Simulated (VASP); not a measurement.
# ZnS (P1) in VASP: single point with LDA

Aim: the single point of ZnS with LDA.

Program: VASP 6.6.1. These are calculated values, not measurements. Logs are shortened: lines on timing, memory, paths and dates and some standing lists are left out, and cuts for length are marked.

## 1. The cell of the first run

The typed cell holds 8 atoms: a = 7.642 Å, b = 7.642 Å, c = 3.821 Å, α = 60.00°, β = 60.00°, γ = 60.00°.

## 2. Single point, LDA

INCAR reads:

```
PREC = Accurate
ENCUT = 400
EDIFF = 1E-6
ISMEAR = 0
SIGMA = 0.01
LREAL = F
LASPH = T
NELM = 120
ALGO = Normal
ISIF = 2
LWAVE = F
LCHARG = F
GGA = CA
NBANDS = 46
GGA_COMPAT = F
```

KPOINTS reads:

```
regular mesh
0
Gamma
  3 3 3
```

POSCAR reads:

```
ZnS
1.0
    7.6424100000      0.0000000000      0.0000000000
    3.8212050000      6.6185212061      0.0000000000
    1.9106025000      1.1030868677      3.1200008175
Zn S
4 4
Direct
    0.1179128089      0.1044870697      0.2714329417
    0.1322631813      0.6345281036      0.2266560304
    0.6215851962      0.1324120809      0.2203505833
    0.6245186856      0.6291503224      0.2528416004
   -0.0101575975      0.0102541253      0.0115955098
    0.0128947724      0.4927384545      0.0060830112
    0.5043342551     -0.0054988808      0.0356249907
    0.5005148897      0.5013280454      0.0052631396
```

Potentials or basis: VASP PAW LDA potentials, release 64 (Zn, S).

Command:

```console
$ cat potpaw_LDA.64/Zn/POTCAR potpaw_LDA.64/S/POTCAR > POTCAR
$ mpirun -np 1 vasp_std > vasp.out
```

OUTCAR:

```text
PREC = Accurate
   ENCUT = 400
   EDIFF = 1E-6
   ISMEAR = 0
   LREAL = F
   LASPH = T
   NELM = 120
   ISIF = 2
   GGA = CA

 ion  position               nearest neighbor table
   1  0.118  0.104  0.271-   5 2.20   5 2.32   7 2.42   6 2.43
   2  0.132  0.635  0.227-   8 2.30   6 2.32   5 2.35   6 2.43
   3  0.622  0.132  0.220-   7 2.18   5 2.30   8 2.31   7 2.55
   4  0.625  0.629  0.253-   7 2.28   8 2.34   8 2.35   6 2.42
   5  0.990  0.010  0.012-   1 2.20   3 2.30   1 2.32   2 2.35
   6  0.013  0.493  0.006-   2 2.32   4 2.42   1 2.43   2 2.43
   7  0.504  0.995  0.036-   3 2.18   4 2.28   1 2.42   3 2.55
   8  0.501  0.501  0.005-   2 2.30   3 2.31   4 2.34   4 2.35

  LATTYP: Found a base centered orthorhombic cell.
 ALAT       =     7.6424100000
 B/A-ratio  =     1.4142135624
 C/A-ratio  =     0.5000000000

  Lattice vectors:

 A1 = (  -1.9106025000,  -5.5154343384,   3.1200008175)
 A2 = (   5.7318075000,  -1.1030868677,  -3.1200008175)
 A3 = (   1.9106025000,   1.1030868677,   3.1200008175)

Analysis of symmetry for initial positions (statically):
=====================================================================
 Subroutine PRICEL returns:
 Original cell was already a primitive cell.

 Routine SETGRP: Setting up the symmetry group for a
 base centered orthorhombic supercell.

 Subroutine GETGRP returns: Found  1 space group operations
 (whereof  1 operations were pure point group operations)
 out of a pool of  8 trial point group operations.

The static configuration has the point symmetry C_1 .

Analysis of symmetry for dynamics (positions and initial velocities):
=====================================================================
 Subroutine PRICEL returns:
 Original cell was already a primitive cell.

 Routine SETGRP: Setting up the symmetry group for a
 base centered orthorhombic supercell.

 Subroutine GETGRP returns: Found  1 space group operations
 (whereof  1 operations were pure point group operations)
 out of a pool of  8 trial point group operations.

The dynamic configuration has the point symmetry C_1 .

 Subroutine INISYM returns: Found  1 space group operations
 (whereof  1 operations are pure point group operations),
[... 97 lines left out ...]
   EDIFF  = 0.1E-05   stopping-criterion for ELM
   LREAL  =      F    real-space projection
   EDIFFG = 0.1E-04   stopping-criterion for IOM
   NSW    =      0    number of steps for IOM
   IBRION =     -1    ionic relax: 0-MD 1-quasi-New 2-CG
   NFREE  =      0    steps in history (QN), initial steepest desc. (CG)
   ISIF   =      2    stress and relaxation
   ISYM   =      2    0-nonsym 1-usesym 2-fastsym
   POTIM  = 0.5000    time-step for ionic-motion
   TEBEG  =    0.0;   TEEND  =   0.0 temperature during run
   PSTRESS=    0.0 pullay stress
   NELECT =      72.0000    total number of electrons
   NUPDOWN=      -1.0000    fix difference up-down
   EMIN   =  10.00;   EMAX   =-10.00  energy-range for DOS
   EFERMI =   0.00;   METHOD = LEGACY
   ISMEAR =     0;   SIGMA  =   0.01  broadening in eV -4-tet -1-fermi 0-gaus
   EFERMI_NEDOS =   21; number of points for ismear=-14 and -15
   IALGO  =     38    algorithm
   IMIX   =      4    mixing-type and parameters
     AMIX     =   0.40;   BMIX     =  1.00
     AMIX_MAG =   1.60;   BMIX_MAG =  1.00
  volume/ion in A,a.u.               =      19.73       133.12
  Fermi-wavevector in a.u.,A,eV,Ry     =   1.260290  2.381602 21.610537  1.588330
  Thomas-Fermi vector in A             =   2.393807
   LORBIT       =      0    0 simple, 1 ext, 2 COOP (PROOUT), +10 PAW based schemes
   GGA     = CA    functional components
   LHFCALC =     F    Hartree Fock is set to
   AEXX    =    0.0000 exact exchange contribution
   IVDW    =     0    specifies the selected vdW correction
   LEPSILON=     F    determine dielectric tensor
   LRPA    =     F    only Hartree local field effects (RPA)
 non-spin polarized calculation
 Gauss-broadening in eV      SIGMA  =   0.01
  energy-cutoff  :      400.00
  volume of cell :      157.81
 maximum number of plane-waves:      2885
 NGX is ok and might be reduce to    50

 number of electron      72.0000001 magnetization

 Free energy of the ion-electron system (eV)
  ---------------------------------------------------
  ext. energy  EPLUGINS =         0.00000000
  ---------------------------------------------------
  free energy    TOTEN  =       -32.19925680 eV

  energy without entropy =      -32.19925680  energy(sigma->0) =      -32.19925680

 E-fermi :   2.1233     XC(G=0): -10.0345

 val. band max:        2.0279773718   @ k =   0.0000   0.0000   0.0000
 cond. band min:       3.7904865077   @ k =   0.0000   0.0000   0.0000
 fundamental gap:      1.7625091360
 Fermi energy:         2.1233221008

 k-point     1 :       0.0000    0.0000    0.0000
  band No.  band energies     occupation
      1     -11.2733      2.00000
      2     -10.4793      2.00000
      3     -10.1098      2.00000
      4      -9.7190      2.00000
      5      -4.8172      2.00000
      6      -4.7440      2.00000
[... 675 lines left out ...]
     45       8.8942      0.00000
     46       9.0577      0.00000

------------------------ aborting loop because EDIFF is reached ----------------------------------------

  FORCE on cell =-STRESS in cart. coord.  units (eV):
  Direction    XX          YY          ZZ          XY          YZ          ZX
  --------------------------------------------------------------------------------------
  -------------------------------------------------------------------------------------
  Total       -2.4572565     -3.7782295     -4.3285887      1.4268182      0.6935297      1.3485916
  in kB      -24.9468131    -38.3577315    -43.9451447     14.4854912      7.0409240     13.6913109
  external PRESSURE =     -35.7498965 kB  Pullay stress =       0.0000000 kB

 VOLUME and BASIS-vectors are now :
 -----------------------------------------------------------------------------
  energy-cutoff  :      400.00
  volume of cell :      157.81
      direct lattice vectors                 reciprocal lattice vectors
     7.642410000  0.000000000  0.000000000     0.130848777 -0.075545576 -0.053418789
     3.821205000  6.618521206  0.000000000     0.000000000  0.151091153 -0.053418789
     1.910602500  1.103086868  3.120000817     0.000000000  0.000000000  0.320512737

 POSITION                                       TOTAL-FORCE (eV/Angst)
 -----------------------------------------------------------------------------------
      1.81901      0.99096      0.84687         1.122139      0.813920     -0.171626
      3.86852      4.44966      0.70717        -0.286239     -0.136055      0.574319
      5.67739      1.11944      0.68749         0.582797      0.476917      0.867666
      7.66002      4.44295      0.78887         0.456300     -0.404480     -0.067431
      7.62612      0.08066      0.03618        -0.357732     -0.740691     -0.178648
      1.99302      3.26791      0.01898        -0.454909      0.111456     -0.163974
      7.72259      6.62142      0.11115        -1.272504     -0.210470     -0.778196
      5.75087      3.32386      0.01642         0.210148      0.089403     -0.082110
 -----------------------------------------------------------------------------------
    total drift:                               -0.001719     -0.000482     -0.000594

  FREE ENERGIE OF THE ION-ELECTRON SYSTEM (eV)
  ---------------------------------------------------
  free  energy   TOTEN  =       -32.1992568025 eV

  energy  without entropy=      -32.1992568025  energy(sigma->0) =      -32.19925680
```

It took 2.8 min on 1 thread of Intel Xeon 8259CL, shared host; peak memory 0.22 GiB.

Results:

* Free energy: -32.1993 eV
* Pressure: -3.6 GPa
* Largest force: 1.506 eV/Å
* Band gap on the k mesh: 1.76 eV

Forces on the atoms (eV/Å):
```
Zn   1.122  0.814 -0.172
Zn  -0.286 -0.136  0.574
Zn   0.583  0.477  0.868
Zn   0.456 -0.404 -0.067
S   -0.358 -0.741 -0.179
S   -0.455  0.111 -0.164
S   -1.273 -0.210 -0.778
S    0.210  0.089 -0.082
```

Caveat: the k points lie up to 0.55 Å⁻¹ apart; forces of over 1 eV/Å act on the atoms, so gaps and moduli don't describe the material at rest. Expect the measured gap to be larger: semilocal functionals such as LDA lack the derivative discontinuity.
